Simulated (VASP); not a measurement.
## AlRu: single point with PBE

The system is AlRu.

```
CELL_PARAMETERS angstrom
3.00344 0.00000 0.00000
0.00000 3.00344 0.00000
0.00000 0.00000 3.00344
ATOMIC_POSITIONS crystal
Al 0.00000 0.00000 0.00000
Ru 0.50000 0.50000 0.50000
```

```json
{
  "Program": "VASP 6.6.1",
  "Task": "single point",
  "Functional": "PBE",
  "Potentials or basis": "VASP PAW PBE potentials, release 64 (Al, Ru_pv)",
  "Cutoff": "500 eV",
  "k mesh": "13 × 13 × 13",
  "Occupations": "methfessel-paxton, width 0.1 eV",
  "Spin": "no spin polarisation"
}
```

- Pressure: 0.0 GPa
- Band gap on the k mesh: zero (an odd number of electrons rules out a gap without spin polarisation)

Levels at points of the mesh, in eV from the Fermi level:
```tsv
k point	band 5	band 6	band 7	band 8	band 9	band 10	band 11	band 12	band 13	band 14
(0.00, 0.00, 0.00)	-3.53	-3.53	0.15	0.15	0.15	5.99	5.99	5.99	10.87	10.87
```

It took 16 s on 1 thread of Intel Xeon 8481C, with other jobs on the host, peak memory 0.16 GiB.
